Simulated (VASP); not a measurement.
# Li2TaSb2 (P4/mmm) in VASP: single point with PBE

Aim: the single point of Li2TaSb2 with PBE.

Everything below comes from runs of VASP 6.6.1. Logs are shortened: lines on timing, memory, paths and dates and some standing lists are left out, and cuts for length are marked.

## (1) The cell of the first run

It takes space group P4/mmm (No. 123, tetragonal). The conventional cell has a = 3.879 Å, b = 3.879 Å, c = 7.262 Å, α = 90.00°, β = 90.00°, γ = 90.00°. Li (site symmetry 4mm) has 1 Li at 2.28 Å and 5 Sb at 2.49 to 2.97 Å within 3.0 Å. Ta (site symmetry 4/mmm) has 6 Sb at 2.74 to 3.63 Å and 8 Li at 3.71 Å and 4 Ta at 3.88 Å within 3.9 Å. Within 3.9 Å of Sb (site symmetry 4/mmm) lie 8 Li at 2.97 Å and 2 Ta at 3.63 Å and 4 Sb at 3.88 Å. Within 3.3 Å of Sb (site symmetry 4/mmm) lie 2 Li at 2.49 Å and 4 Ta at 2.74 Å.

## (2) Single point, PBE

Input file INCAR:

```
SYSTEM = Li2TaSb2
  PREC = Accurate
  ENCUT = 750
  EDIFF = 1E-6
  ISMEAR = 1
  SIGMA = 0.1
  LREAL = .FALSE.
  LASPH = .TRUE.
  NELM = 120
  ALGO = Normal
  ISIF = 2
  LWAVE = .FALSE.
  LCHARG = .FALSE.
  GGA = PE
  NBANDS = 22
  GGA_COMPAT = .FALSE.
```

Input file KPOINTS:

```
regular mesh
0
G
  10 10 6
  0 0 0
```

Input file POSCAR:

```
Li2TaSb2
1.0
    3.8788271983      0.0000000000      0.0000000000
    0.0000000000      3.8788271983      0.0000000000
    0.0000000000      0.0000000000      7.2621994792
Li Ta Sb
2 1 2
Direct
    0.5000000000      0.5000000000      0.6568409712
    0.5000000000      0.5000000000      0.3431590288
    0.0000000000      0.0000000000      0.0000000000
    0.0000000000      0.0000000000      0.5000000000
    0.5000000000      0.5000000000      0.0000000000
```

Potentials or basis: VASP PAW PBE potentials, release 64 (Li_sv, Ta_pv, Sb).

The run is started by

```bash
$ cat potpaw_PBE.64/Li_sv/POTCAR potpaw_PBE.64/Ta_pv/POTCAR potpaw_PBE.64/Sb/POTCAR > POTCAR
$ mpirun -np 1 vasp_std > vasp.out
```

OUTCAR:

```text
SYSTEM = Li2TaSb2
   PREC = Accurate
   ENCUT = 750
   EDIFF = 1E-6
   ISMEAR = 1
   LREAL = .FALSE.
   LASPH = .TRUE.
   NELM = 120
   ISIF = 2
   GGA = PE

 ion  position               nearest neighbor table
   1  0.500  0.500  0.657-   2 2.28   5 2.49   4 2.97   4 2.97   4 2.97   4 2.97
   2  0.500  0.500  0.343-   1 2.28   5 2.49   4 2.97   4 2.97   4 2.97   4 2.97
   3  0.000  0.000  0.000-   5 2.74   5 2.74   5 2.74   5 2.74   4 3.63   4 3.63
   4  0.000  0.000  0.500-   1 2.97   2 2.97   1 2.97   2 2.97   1 2.97   2 2.97   1 2.97   2 2.97
                             3 3.63   3 3.63
   5  0.500  0.500  0.000-   1 2.49   2 2.49   3 2.74   3 2.74   3 2.74   3 2.74

  LATTYP: Found a simple tetragonal cell.
 ALAT       =     3.8788271983
 C/A-ratio  =     1.8722668239

  Lattice vectors:

 A1 = (   3.8788271983,   0.0000000000,   0.0000000000)
 A2 = (   0.0000000000,   3.8788271983,   0.0000000000)
 A3 = (   0.0000000000,   0.0000000000,   7.2621994792)

Analysis of symmetry for initial positions (statically):
=====================================================================
 Subroutine PRICEL returns:
 Original cell was already a primitive cell.

 Routine SETGRP: Setting up the symmetry group for a
 simple tetragonal supercell.

 Subroutine GETGRP returns: Found 16 space group operations
 (whereof 16 operations were pure point group operations)
 out of a pool of 16 trial point group operations.

The static configuration has the point symmetry D_4h.

Analysis of symmetry for dynamics (positions and initial velocities):
=====================================================================
 Subroutine PRICEL returns:
 Original cell was already a primitive cell.

 Routine SETGRP: Setting up the symmetry group for a
 simple tetragonal supercell.

 Subroutine GETGRP returns: Found 16 space group operations
 (whereof 16 operations were pure point group operations)
 out of a pool of 16 trial point group operations.

The dynamic configuration has the point symmetry D_4h.

 Subroutine INISYM returns: Found 16 space group operations
 (whereof 16 operations are pure point group operations),
 and found     1 'primitive' translations

----------------------------------------------------------------------------------------

                                     Primitive cell

  volume of cell :     109.2620

  direct lattice vectors                    reciprocal lattice vectors
     3.878827198  0.000000000  0.000000000     0.257809887  0.000000000  0.000000000
     0.000000000  3.878827198  0.000000000     0.000000000  0.257809887  0.000000000
     0.000000000  0.000000000  7.262199479     0.000000000  0.000000000  0.137699330

  length of vectors
     3.878827198  3.878827198  7.262199479     0.257809887  0.257809887  0.137699330

  position of ions in fractional coordinates (direct lattice)
     0.500000000  0.500000000  0.656840971
     0.500000000  0.500000000  0.343159029
     0.000000000  0.000000000  0.000000000
     0.000000000  0.000000000  0.500000000
     0.500000000  0.500000000  0.000000000

  ion indices of the primitive-cell ions
   primitive index   ion index
                 1           1
                 2           2
                 3           3
                 4           4
                 5           5

----------------------------------------------------------------------------------------

 KPOINTS: regular mesh

Automatic generation of k-mesh.
 Grid dimensions read from file:
 generate k-points for:   10   10    6

 Generating k-lattice:

  Cartesian coordinates                     Fractional coordinates (reciprocal lattice)
     0.025780989  0.000000000  0.000000000     0.100000000  0.000000000  0.000000000
     0.000000000  0.025780989  0.000000000     0.000000000  0.100000000  0.000000000
     0.000000000  0.000000000  0.022949888     0.000000000  0.000000000  0.166666667

  Length of vectors
     0.025780989  0.025780989  0.022949888

  Shift w.r.t. Gamma in fractional coordinates (k-lattice)
     0.000000000  0.000000000  0.000000000

 Subroutine IBZKPT returns following result:
 ===========================================

 Found     84 irreducible k-points:

 Following reciprocal coordinates:
            Coordinates               Weight
  0.000000  0.000000  0.000000      1.000000
  0.100000  0.000000  0.000000      4.000000
  0.200000  0.000000  0.000000      4.000000
  0.300000  0.000000  0.000000      4.000000
  0.400000  0.000000  0.000000      4.000000
  0.500000  0.000000  0.000000      2.000000
[... 16 lines left out ...]
  0.100000  0.000000  0.166667      8.000000
  0.200000  0.000000  0.166667      8.000000
 [... further k-points ...]
   k-points           NKPTS =     84   k-points in BZ     NKDIM =     84   number of bands    NBANDS=     22
   number of dos      NEDOS =    301   number of ions     NIONS =      5
   total plane-waves  NPLWV =  90720
   dimension x,y,z NGX =    36 NGY =   36 NGZ =   70
   dimension x,y,z NGXF=    72 NGYF=   72 NGZF=  140
   ions per type =               2   1   2
   NGX,Y,Z   is equivalent  to a cutoff of  15.43, 15.43, 16.02 a.u.
   NGXF,Y,Z  is equivalent  to a cutoff of  30.86, 30.86, 32.05 a.u.
 SYSTEM =  Li2TaSb2
   PREC   = accura    normal or accurate (medium, high low for compatibility)
   ISTART =      0    job   : 0-new  1-cont  2-samecut
   ICHARG =      2    charge: 1-file 2-atom 10-const
   ISPIN  =      1    spin polarized calculation?
   LNONCOLLINEAR =      F non collinear calculations
   LSORBIT =      F    spin-orbit coupling
   LASPH  =      T    aspherical Exc in radial PAW
   ENCUT  =  750.0 eV  55.12 Ry    7.42 a.u.   8.66  8.66 16.22*2*pi/ulx,y,z
   NELM   =    120;   NELMIN=  2; NELMDL= -5     # of ELM steps
   EDIFF  = 0.1E-05   stopping-criterion for ELM
   LREAL  =      F    real-space projection
   EDIFFG = 0.1E-04   stopping-criterion for IOM
   NSW    =      0    number of steps for IOM
   IBRION =     -1    ionic relax: 0-MD 1-quasi-New 2-CG
   NFREE  =      0    steps in history (QN), initial steepest desc. (CG)
   ISIF   =      2    stress and relaxation
   ISYM   =      2    0-nonsym 1-usesym 2-fastsym
   POTIM  = 0.5000    time-step for ionic-motion
   TEBEG  =    0.0;   TEEND  =   0.0 temperature during run
   PSTRESS=    0.0 pullay stress
   NELECT =      27.0000    total number of electrons
   NUPDOWN=      -1.0000    fix difference up-down
   EMIN   =  10.00;   EMAX   =-10.00  energy-range for DOS
   EFERMI =   0.00;   METHOD = LEGACY
   ISMEAR =     1;   SIGMA  =   0.10  broadening in eV -4-tet -1-fermi 0-gaus
   EFERMI_NEDOS =   21; number of points for ismear=-14 and -15
   IALGO  =     38    algorithm
   IMIX   =      4    mixing-type and parameters
     AMIX     =   0.40;   BMIX     =  1.00
     AMIX_MAG =   1.60;   BMIX_MAG =  1.00
  volume/ion in A,a.u.               =      21.85       147.47
  Fermi-wavevector in a.u.,A,eV,Ry     =   1.027322  1.941356 14.359447  1.055390
  Thomas-Fermi vector in A             =   2.161260
   LORBIT       =      0    0 simple, 1 ext, 2 COOP (PROOUT), +10 PAW based schemes
   GGA     = PE    functional components
   LHFCALC =     F    Hartree Fock is set to
   AEXX    =    0.0000 exact exchange contribution
   IVDW    =     0    specifies the selected vdW correction
   LEPSILON=     F    determine dielectric tensor
   LRPA    =     F    only Hartree local field effects (RPA)
 non-spin polarized calculation
 Methfessel and Paxton  Order N= 1 SIGMA  =   0.10
  energy-cutoff  :      750.00
  volume of cell :      109.26
 maximum number of plane-waves:      5133
 NGX is ok and might be reduce to    36

 number of electron      27.0000002 magnetization

 Free energy of the ion-electron system (eV)
  ---------------------------------------------------
  ext. energy  EPLUGINS =         0.00000000
  ---------------------------------------------------
  free energy    TOTEN  =       -22.89742219 eV

  energy without entropy =      -22.89656887  energy(sigma->0) =      -22.89713775

 E-fermi :   5.3522     XC(G=0):  -9.5829

 val. band max:        5.3514319332   @ k =   0.5000   0.0000   0.0000
 cond. band min:       5.3536968453   @ k =   0.1000   0.0000   0.1667
 fundamental gap:      0.0022649121
 Fermi energy:         5.3522201997

 k-point     1 :       0.0000    0.0000    0.0000
  band No.  band energies     occupation
      1     -41.2524      2.00000
      2     -41.1956      2.00000
      3     -30.1487      2.00000
      4     -30.1487      2.00000
      5     -30.0109      2.00000
      6      -6.0801      2.00000
[... 14 lines left out ...]
     21      10.3816      0.00000
     22      11.4139      0.00000

 k-point     2 :       0.1000    0.0000    0.0000
  band No.  band energies     occupation
      1     -41.2523      2.00000
      2     -41.1956      2.00000
      3     -30.1524      2.00000
      4     -30.1474      2.00000
      5     -30.0106      2.00000
      6      -5.9724      2.00000
[... 14 lines left out ...]
     21      10.9367      0.00000
     22      11.4006      0.00000

 k-point     3 :       0.2000    0.0000    0.0000
  band No.  band energies     occupation
      1     -41.2522      2.00000
      2     -41.1955      2.00000
      3     -30.1621      2.00000
      4     -30.1439      2.00000
      5     -30.0098      2.00000
      6      -5.6609      2.00000
[... 14 lines left out ...]
     21      10.6274      0.00000
     22      11.3286      0.00000
[... 476 lines left out ...]
 k-point    23 :       0.1000    0.0000    0.1667
  band No.  band energies     occupation
      1     -41.2524      2.00000
      2     -41.1956      2.00000
      3     -30.1524      2.00000
      4     -30.1474      2.00000
      5     -30.0106      2.00000
      6      -5.9626      2.00000
[... 14 lines left out ...]
     21      10.8213      0.00000
     22      11.0307      0.00000

 k-point    24 :       0.2000    0.0000    0.1667
  band No.  band energies     occupation
      1     -41.2523      2.00000
      2     -41.1955      2.00000
      3     -30.1621      2.00000
      4     -30.1439      2.00000
      5     -30.0098      2.00000
      6      -5.6508      2.00000
[... 14 lines left out ...]
     21      10.6190      0.00000
     22      11.8506      0.00000

 [... further k-points ...]

------------------------ aborting loop because EDIFF is reached ----------------------------------------

  FORCE on cell =-STRESS in cart. coord.  units (eV):
  Direction    XX          YY          ZZ          XY          YZ          ZX
  --------------------------------------------------------------------------------------
  -------------------------------------------------------------------------------------
  Total       -0.0218502     -0.0218502     -0.0101024      0.0000000      0.0000000     -0.0000000
  in kB       -0.3204027     -0.3204027     -0.1481380      0.0000000      0.0000000     -0.0000000
  external PRESSURE =      -0.2629811 kB  Pullay stress =       0.0000000 kB

 VOLUME and BASIS-vectors are now :
 -----------------------------------------------------------------------------
  energy-cutoff  :      750.00
  volume of cell :      109.26
      direct lattice vectors                 reciprocal lattice vectors
     3.878827198  0.000000000  0.000000000     0.257809887  0.000000000  0.000000000
     0.000000000  3.878827198  0.000000000     0.000000000  0.257809887  0.000000000
     0.000000000  0.000000000  7.262199479     0.000000000  0.000000000  0.137699330

 POSITION                                       TOTAL-FORCE (eV/Angst)
 -----------------------------------------------------------------------------------
      1.93941      1.93941      4.77011         0.000000      0.000000     -0.009150
      1.93941      1.93941      2.49209        -0.000000      0.000000      0.009150
      0.00000      0.00000      0.00000         0.000000     -0.000000     -0.000000
      0.00000      0.00000      3.63110         0.000000     -0.000000     -0.000000
      1.93941      1.93941      0.00000         0.000000     -0.000000     -0.000000
 -----------------------------------------------------------------------------------
    total drift:                                0.000000      0.000000     -0.000000

  FREE ENERGIE OF THE ION-ELECTRON SYSTEM (eV)
  ---------------------------------------------------
  free  energy   TOTEN  =       -22.8974221874 eV

  energy  without entropy=      -22.8965688698  energy(sigma->0) =      -22.89713775
```

It took 5.7 min on 1 thread of Intel Xeon 8481C, shared host; peak memory 0.53 GiB.

Results:

* Free energy: -22.8974 eV
* Pressure: 0.0 GPa
* Largest force: 0.009 eV/Å
* Band gap on the k mesh: zero (an odd number of electrons rules out a gap without spin polarisation)

Forces in eV/Å, atoms in the order of the input:
```
Li   0.000  0.000 -0.009
Li   0.000  0.000  0.009
Ta   0.000  0.000  0.000
Sb   0.000  0.000  0.000
Sb   0.000  0.000  0.000
```

Levels at points of the mesh, in eV from the Fermi level:
```csv
k point,band 12,band 13,band 14,band 15,band 16,band 17
"(0.00, 0.00, 0.00)",-0.46,-0.22,-0.15,0.23,0.23,0.64
"(0.50, 0.00, 0.00)",-2.09,0.00,0.46,0.74,1.57,2.28
"(0.50, 0.50, 0.00)",-1.67,-1.27,-1.27,-0.62,-0.02,0.74
"(0.00, 0.00, 0.50)",-0.48,-0.31,-0.31,-0.15,0.99,0.99
"(0.50, 0.00, 0.50)",-2.29,0.31,0.74,1.77,1.86,2.28
"(0.50, 0.50, 0.50)",-1.96,-1.68,-0.56,-0.56,0.65,1.37
```

Caveat: spin-orbit coupling is left out, which moves the levels of the heavy elements.
